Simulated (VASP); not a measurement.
# SrAl15O24 (a cell with a defect) in VASP: notebook

Aim: see how the results for SrAl15O24 (a cell with a defect) move with the level of theory and the settings. Levels: PBE, LDA, r2SCAN, HSE06. Tasks: single point.

All numbers are computed with VASP 6.6.1; they aren't measurements. Logs are shortened: lines on timing, memory, paths and dates and some standing lists are left out, and cuts for length are marked.

### Step 1. The cell of the first run

The cell holds a defect, 40 atoms: a = 5.181 Å, b = 10.361 Å, c = 10.361 Å, α = 55.29°, β = 55.29°, γ = 55.29°.

### Step 2. Single point, PBE

Contents of INCAR:

```
ALGO = Normal
EDIFF = 1E-6
ENCUT = 520
GGA = PE
GGA_COMPAT = F
ISIF = 2
ISMEAR = -1
LASPH = T
LCHARG = T
LELF = T
LREAL = Auto
LVHAR = T
LWAVE = F
NBANDS = 126
NELECT = 198.0
NELM = 120
PREC = Accurate
SIGMA = 0.01
```

Contents of KPOINTS:

```
k-points
0
Gamma
  1 1 1
```

Contents of POSCAR:

```
SrAl15O24
1.0
    2.4039417622      1.3879164235      4.3742070937
   -4.8078835245      2.7758328471      8.7484141875
    0.0000000000     -5.5516656942      8.7484141875
Al Sr O
15 1 24
Direct
    0.6794787118      0.3220723266      0.3251726580
    0.1454995600      0.0783719983      0.0737768880
    0.3519999677      0.1775631990      0.1758072044
    0.6382420283      0.3185382911      0.8361712062
    0.8370677239      0.4285519729      0.9318834516
    0.1575032472      0.0637745750      0.5771422105
    0.3587776772      0.1771405212      0.6821029093
    0.6335464207      0.8390344069      0.3182224068
    0.8624730103      0.9266474570      0.4190737405
    0.1450680185      0.5786481813      0.0654013649
    0.3521980147      0.6811682560      0.1737708960
    0.6492922735      0.8252701954      0.8252540432
    0.8462162936      0.9311349816      0.9251733923
    0.1303973604      0.5747925576      0.5761583760
    0.3434947230      0.6756086852      0.6800040004
    0.8990659201      0.4452847418      0.4383424420
    0.4476534441      0.0262342564      0.3733976587
    0.9540740312      0.1235629641      0.2774145679
    0.0616686723      0.3791008462      0.2064720813
    0.7460916930      0.2239631837      0.0288327461
    0.3494303255      0.2258207996      0.4828809699
    0.5415199674      0.4729726515      0.1308139058
    0.4439547578      0.0293184167      0.8748298538
    0.9464142246      0.1255669992      0.7773398468
    0.0382841790      0.3765077451      0.7171749281
    0.7684056563      0.2081577591      0.5332936663
    0.2371959952      0.2791159757      0.9731661970
    0.4678219451      0.4713335034      0.6693273781
    0.3960256889      0.5251744223      0.3800087907
    0.9413998732      0.6761622635      0.2269155798
    0.0617474418      0.8804917798      0.2193505880
    0.7440162574      0.7248624464      0.0235398140
    0.2541120039      0.7720658134      0.4691738285
    0.5534972300      0.9818258828      0.1186651391
    0.4420336778      0.5300166188      0.8762803744
    0.9196212068      0.6292007822      0.7778797312
    0.0507620586      0.8723722464      0.7218077764
    0.7450605553      0.7136992227      0.5219274351
    0.2529426107      0.7854853899      0.9559183521
    0.5642012988      0.9485769078      0.6287447031
```

Potentials or basis: VASP PAW PBE potentials, release 64 (Al, Sr_sv, O).

Started as:

```console
> cat potpaw_PBE.64/Al/POTCAR potpaw_PBE.64/Sr_sv/POTCAR potpaw_PBE.64/O/POTCAR > POTCAR
> mpirun -np 1 vasp_gam > vasp.out
```

OUTCAR:

```text
EDIFF = 1E-6
   ENCUT = 520
   GGA = PE
   ISIF = 2
   ISMEAR = -1
   LASPH = T
   LREAL = Auto
   NELECT = 198.0
   NELM = 120
   PREC = Accurate

 ion  position               nearest neighbor table
   1  0.679  0.322  0.325-  21 1.87  19 1.87  18 1.88  22 1.95  29 1.95  26 1.97   3 2.71   7 2.87
                            11 2.89  16 3.03  16 3.13   5 3.26   9 3.27
   2  0.145  0.078  0.074-  31 1.85  20 1.88  23 1.89  27 1.93  34 1.97  18 1.97   3 2.66   9 2.77
                             5 2.81  13 2.81   7 3.19  11 3.25   3 3.25
   3  0.352  0.178  0.176-  19 1.83  20 1.86  17 1.87  34 1.95  18 1.96  27 2.02   2 2.66   1 2.71
                             8 2.71   4 2.72   2 3.25  10 3.26   6 3.27  16 3.81
   4  0.638  0.319  0.836-  28 1.82  27 1.86  24 1.89  20 1.92  25 1.96  35 2.01   5 2.67   3 2.72
                            15 2.86   7 2.88  16 3.17  13 3.18   5 3.27
   5  0.837  0.429  0.932-  27 1.86  22 1.87  36 1.87  35 1.96  20 1.97  25 2.10   4 2.67  10 2.76
                             2 2.81  14 2.84  12 3.25   1 3.26   4 3.27
   6  0.158  0.064  0.577-  26 1.83  37 1.85  17 1.88  21 1.92  40 1.96  24 2.01  13 2.78   7 2.79
                             9 2.82  16 3.03  15 3.18   7 3.24   3 3.27
   7  0.359  0.177  0.682-  23 1.81  21 1.85  25 1.85  26 1.86  24 2.03  40 2.24   6 2.79  12 2.81
                             1 2.87   4 2.88   2 3.19  14 3.22   6 3.24  16 3.33  16 3.84
   8  0.634  0.839  0.318-  30 1.82  34 1.85  17 1.88  33 1.90  38 1.97  31 2.04   9 2.65   3 2.71
                            11 2.88  15 2.90  16 3.14   9 3.17  13 3.22
   9  0.862  0.927  0.419-  18 1.86  40 1.87  33 1.87  31 1.93  17 2.00  38 2.12   8 2.65   2 2.77
                            14 2.81   6 2.82   8 3.17   1 3.27  12 3.32
  10  0.145  0.579  0.065-  35 1.81  19 1.86  32 1.87  30 1.91  22 2.01  39 2.02  11 2.75   5 2.76
                            13 2.82  16 2.96  15 3.15  11 3.22   3 3.26
  11  0.352  0.681  0.174-  32 1.84  29 1.85  31 1.87  30 1.90  22 2.00  39 2.11  10 2.75  12 2.79
                             8 2.88   1 2.89  10 3.22   2 3.25  16 3.25  14 3.27  16 3.85
  12  0.649  0.825  0.825-  39 1.84  40 1.84  36 1.86  32 1.92  37 1.93  23 1.98  13 2.66  15 2.78
                            11 2.79   7 2.81   5 3.25  13 3.28   9 3.32
  13  0.846  0.931  0.925-  39 1.85  34 1.85  24 1.86  23 1.97  32 2.02  37 2.03  12 2.66   6 2.78
                             2 2.81  10 2.82   4 3.18   8 3.22  12 3.28
  14  0.130  0.575  0.576-  38 1.86  25 1.87  29 1.87  28 1.94  33 1.98  36 1.98  15 2.72   9 2.81
                             5 2.84  16 3.05  15 3.21   7 3.22  11 3.27  16 3.35
  15  0.343  0.676  0.680-  37 1.84  35 1.87  38 1.87  28 1.88  33 2.03  36 2.05  14 2.72  12 2.78
                             4 2.86   8 2.90  10 3.15   6 3.18  14 3.21  16 3.32
  16  0.899  0.445  0.438-  30 2.16  28 2.18  21 2.19  26 2.42  19 2.42  29 2.57  29 2.79  38 2.92
                            10 2.96  25 2.97   1 3.03   6 3.03  22 3.05  14 3.05   1 3.13   8 3.14
  17  0.448  0.026  0.373-   3 1.87   6 1.88   8 1.88   9 2.00
  18  0.954  0.124  0.277-   9 1.86   1 1.88   3 1.96   2 1.97
  19  0.062  0.379  0.206-   3 1.83  10 1.86   1 1.87  16 2.42
  20  0.746  0.224  0.029-   3 1.86   2 1.88   4 1.92   5 1.97
  21  0.349  0.226  0.483-   7 1.85   1 1.87   6 1.92  16 2.19
  22  0.542  0.473  0.131-   5 1.87   1 1.95  11 2.00  10 2.01  16 3.05
  23  0.444  0.029  0.875-   7 1.81   2 1.89  13 1.97  12 1.98
  24  0.946  0.126  0.777-  13 1.86   4 1.89   6 2.01   7 2.03  16 3.19
  25  0.038  0.377  0.717-   7 1.85  14 1.87   4 1.96   5 2.10  16 2.97
  26  0.768  0.208  0.533-   6 1.83   7 1.86   1 1.97  16 2.42
  27  0.237  0.279  0.973-   4 1.86   5 1.86   2 1.93   3 2.02
  28  0.468  0.471  0.669-   4 1.82  15 1.88  14 1.94  16 2.18
  29  0.396  0.525  0.380-  11 1.85  14 1.87   1 1.95  16 2.57  16 2.79
  30  0.941  0.676  0.227-   8 1.82  11 1.90  10 1.91  16 2.16
  31  0.062  0.880  0.219-   2 1.85  11 1.87   9 1.93   8 2.04
  32  0.744  0.725  0.024-  11 1.84  10 1.87  12 1.92  13 2.02
  33  0.254  0.772  0.469-   9 1.87   8 1.90  14 1.98  15 2.03  16 3.14
  34  0.553  0.982  0.119-  13 1.85   8 1.85   3 1.95   2 1.97
  35  0.442  0.530  0.876-  10 1.81  15 1.87   5 1.96   4 2.01
  36  0.920  0.629  0.778-  12 1.86   5 1.87  14 1.98  15 2.05
  37  0.051  0.872  0.722-  15 1.84   6 1.85  12 1.93  13 2.03
  38  0.745  0.714  0.522-  14 1.86  15 1.87   8 1.97   9 2.12  16 2.92
  39  0.253  0.785  0.956-  12 1.84  13 1.85  10 2.02  11 2.11
  40  0.564  0.949  0.629-  12 1.84   9 1.87   6 1.96   7 2.24

  LATTYP: Found a base centered monoclinic cell.
 ALAT       =    14.1357249094
 B/A-ratio  =     0.6802457681
 C/A-ratio  =     0.3664920514
 COS(beta)  =    -0.1016821369

  Lattice vectors:

 A1 = (   7.2118252867,  -1.3879164236,  -4.3742070938)
 A2 = (   2.4039417622,   6.9395821177,  -4.3742070938)
 A3 = (   2.4039417622,   1.3879164235,   4.3742070937)

Analysis of symmetry for initial positions (statically):
=====================================================================
 Subroutine PRICEL returns:
 Original cell was already a primitive cell.

 Routine SETGRP: Setting up the symmetry group for a
[... 89 lines left out ...]
                 6           6
[... 32 lines left out ...]
                39          39
                40          40

----------------------------------------------------------------------------------------

 KPOINTS: k-points

Automatic generation of k-mesh.
 Grid dimensions read from file:
 generate k-points for:    1    1    1

 Generating k-lattice:

  Cartesian coordinates                     Fractional coordinates (reciprocal lattice)
     0.207991728  0.120084080  0.076204287     1.000000000  0.000000000  0.000000000
    -0.103995864  0.060042040  0.038102144     0.000000000  1.000000000 -0.000000000
    -0.000000000 -0.120084080  0.038102144    -0.000000000 -0.000000000  1.000000000

  Length of vectors
     0.251967931  0.125983966  0.125983966

  Shift w.r.t. Gamma in fractional coordinates (k-lattice)
     0.000000000  0.000000000  0.000000000

 Subroutine IBZKPT returns following result:
 ===========================================

 Found      1 irreducible k-points:

 Following reciprocal coordinates:
            Coordinates               Weight
  0.000000  0.000000  0.000000      1.000000
   k-points           NKPTS =      1   k-points in BZ     NKDIM =      1   number of bands    NBANDS=    126
   number of dos      NEDOS =    301   number of ions     NIONS =     40
   total plane-waves  NPLWV = 256000
   dimension x,y,z NGX =    40 NGY =   80 NGZ =   80
   dimension x,y,z NGXF=    80 NGYF=  160 NGZF=  160
   ions per type =              15   1  24
   NGX,Y,Z   is equivalent  to a cutoff of  12.84, 12.84, 12.84 a.u.
   NGXF,Y,Z  is equivalent  to a cutoff of  25.67, 25.67, 25.67 a.u.
 SYSTEM =  unknown system
   PREC   = accura    normal or accurate (medium, high low for compatibility)
   ISTART =      0    job   : 0-new  1-cont  2-samecut
   ICHARG =      2    charge: 1-file 2-atom 10-const
   ISPIN  =      1    spin polarized calculation?
   LNONCOLLINEAR =      F non collinear calculations
   LSORBIT =      F    spin-orbit coupling
   LASPH  =      T    aspherical Exc in radial PAW
   ENCUT  =  520.0 eV  38.22 Ry    6.18 a.u.   9.63 19.27 19.27*2*pi/ulx,y,z
   NELM   =    120;   NELMIN=  2; NELMDL= -5     # of ELM steps
   EDIFF  = 0.1E-05   stopping-criterion for ELM
   LREAL  =      T    real-space projection
   EDIFFG = 0.1E-04   stopping-criterion for IOM
   NSW    =      0    number of steps for IOM
   IBRION =     -1    ionic relax: 0-MD 1-quasi-New 2-CG
   NFREE  =      0    steps in history (QN), initial steepest desc. (CG)
   ISIF   =      2    stress and relaxation
   ISYM   =      2    0-nonsym 1-usesym 2-fastsym
   POTIM  = 0.5000    time-step for ionic-motion
   TEBEG  =    0.0;   TEEND  =   0.0 temperature during run
   PSTRESS=    0.0 pullay stress
   NELECT =     198.0000    total number of electrons
   NUPDOWN=      -1.0000    fix difference up-down
   EMIN   =  10.00;   EMAX   =-10.00  energy-range for DOS
   EFERMI =   0.00;   METHOD = LEGACY
   ISMEAR =    -1;   SIGMA  =   0.01  broadening in eV -4-tet -1-fermi 0-gaus
   EFERMI_NEDOS =   21; number of points for ismear=-14 and -15
   IALGO  =     38    algorithm
   IMIX   =      4    mixing-type and parameters
     AMIX     =   0.40;   BMIX     =  1.00
     AMIX_MAG =   1.60;   BMIX_MAG =  1.00
  volume/ion in A,a.u.               =       8.76        59.09
  Fermi-wavevector in a.u.,A,eV,Ry     =   1.353622  2.557974 24.929839  1.832291
  Thomas-Fermi vector in A             =   2.480862
   LORBIT       =      0    0 simple, 1 ext, 2 COOP (PROOUT), +10 PAW based schemes
   GGA     = PE    functional components
   LHFCALC =     F    Hartree Fock is set to
   AEXX    =    0.0000 exact exchange contribution
   IVDW    =     0    specifies the selected vdW correction
   LEPSILON=     F    determine dielectric tensor
   LRPA    =     F    only Hartree local field effects (RPA)
 non-spin polarized calculation
  energy-cutoff  :      520.00
  volume of cell :      350.27
 maximum number of plane-waves:      4692
 NGX is ok and might be reduce to    40

 number of electron     198.0000002 magnetization

 Free energy of the ion-electron system (eV)
  ---------------------------------------------------
  ext. energy  EPLUGINS =         0.00000000
  ---------------------------------------------------
  free energy    TOTEN  =      -294.21571722 eV

  energy without entropy =     -294.18879805  energy(sigma->0) =     -294.20225764

 E-fermi :   6.1183     XC(G=0): -11.6006

 val. band max:        6.1142316891   @ k =   0.0000   0.0000   0.0000
 cond. band min:       6.1223476676   @ k =   0.0000   0.0000   0.0000
 fundamental gap:      0.0081159785
 Fermi energy:         6.1182896784

 k-point     1 :       0.0000    0.0000    0.0000
  band No.  band energies     occupation
      1     -25.0906      2.00000
      2     -13.3466      2.00000
      3     -12.6744      2.00000
      4     -12.5425      2.00000
      5     -12.3448      2.00000
      6     -12.1994      2.00000
[... 103 lines left out ...]
    110      15.3513      0.00000
    111      15.4951      0.00000
 [bands above 111 left out]

------------------------ aborting loop because EDIFF is reached ----------------------------------------

  FORCE on cell =-STRESS in cart. coord.  units (eV):
  Direction    XX          YY          ZZ          XY          YZ          ZX
  --------------------------------------------------------------------------------------
  -------------------------------------------------------------------------------------
  Total       14.1164151     19.6058091      8.8327166     -3.2997495      0.0827395      1.3590624
  in kB       64.5709479     89.6803951     40.4023884    -15.0936305      0.3784649      6.2165886
  external PRESSURE =      64.8845771 kB  Pullay stress =       0.0000000 kB

 VOLUME and BASIS-vectors are now :
 -----------------------------------------------------------------------------
  energy-cutoff  :      520.00
  volume of cell :      350.27
      direct lattice vectors                 reciprocal lattice vectors
     2.403941762  1.387916424  4.374207094     0.207991728  0.120084080  0.076204287
    -4.807883525  2.775832847  8.748414187    -0.103995864  0.060042040  0.038102144
     0.000000000 -5.551665694  8.748414187    -0.000000000 -0.120084080  0.038102144

 POSITION                                       TOTAL-FORCE (eV/Angst)
 -----------------------------------------------------------------------------------
      0.08494      0.03183      8.63455        -0.035298     -0.231067     -0.122445
     -0.02703      0.00990      1.96751        -0.075312      0.075876     -0.120324
     -0.00752      0.00541      4.63115         0.006679      0.086137      0.075580
      0.00280     -2.87211     12.89368         0.019850     -0.005043     -0.069858
     -0.04817     -2.82214     15.56316         0.059625     -0.011943      0.025951
      0.07201     -2.80847      6.29596        -0.144572      0.148611      0.172610
[... 32 lines left out ...]
     -3.16846     -2.77550     16.34094        -0.185157      0.722792      0.059607
     -3.20434     -0.07443     16.26700        -0.226184      0.526365      0.084767
 -----------------------------------------------------------------------------------
    total drift:                                0.008665      0.003528     -0.000667

  FREE ENERGIE OF THE ION-ELECTRON SYSTEM (eV)
  ---------------------------------------------------
  free  energy   TOTEN  =      -294.2157172220 eV

  energy  without entropy=     -294.1887980538  energy(sigma->0) =     -294.20225764
```

Run time: 4.8 min. Hardware: 1 thread of Intel Xeon (Emerald Rapids), shared host; peak memory 0.55 GiB.

Results:

```
Free energy   : -294.2157 eV
Largest force : 1.325 eV/Å
```

Forces on the atoms (eV/Å):
```
Al  -0.035 -0.231 -0.122
Al  -0.075  0.076 -0.120
Al   0.007  0.086  0.076
Al   0.020 -0.005 -0.070
Al   0.060 -0.012  0.026
Al  -0.145  0.149  0.173
Al   0.032  0.212 -0.109
Al   0.070 -0.156 -0.129
Al   0.080 -0.092  0.113
Al  -0.101 -0.018  0.066
Al   0.054 -0.052  0.041
Al   0.003  0.006 -0.111
Al   0.076  0.005 -0.008
Al   0.025  0.113  0.062
Al  -0.039  0.125 -0.118
Sr   0.805 -1.052  0.021
O    0.164 -0.367  0.037
O   -0.161  0.465  0.094
O    0.291 -0.348 -0.089
O    0.343 -0.678 -0.033
O   -0.109  0.773 -0.475
O   -0.251  0.504 -0.033
O    0.263 -0.459  0.049
O   -0.200  0.378 -0.017
O    0.316 -0.298 -0.129
O    0.212 -0.602  0.161
O   -0.302  0.624  0.107
O   -0.681  0.388 -0.109
O   -0.337  0.286  0.084
O   -0.253  0.394  0.071
O    0.137 -0.344  0.030
O    0.305 -0.648  0.006
O   -0.519  0.630  0.094
O   -0.234  0.299 -0.013
O    0.255 -0.387  0.024
O   -0.363  0.130  0.111
O    0.189 -0.524  0.050
O    0.512 -0.622  0.045
O   -0.185  0.723  0.060
O   -0.226  0.526  0.085
```

Levels at points of the mesh, in eV from the Fermi level:
| k point | band 97 | band 98 | band 99 | band 100 | band 101 | band 102 |
| --- | --- | --- | --- | --- | --- | --- |
| (0.00, 0.00, 0.00) | -0.39 | -0.19 | 0.00 | 0.00 | 5.76 | 8.02 |

Caveat: the k points lie up to 1.22 Å⁻¹ apart, too coarse for converged energies, forces and pressures; the cell carries a net charge on a neutralising background, which shifts energy and pressure; the cell is charged against a uniform background, so pressure and absolute levels hang on convention.

(Part 1 of 3 ends here.)
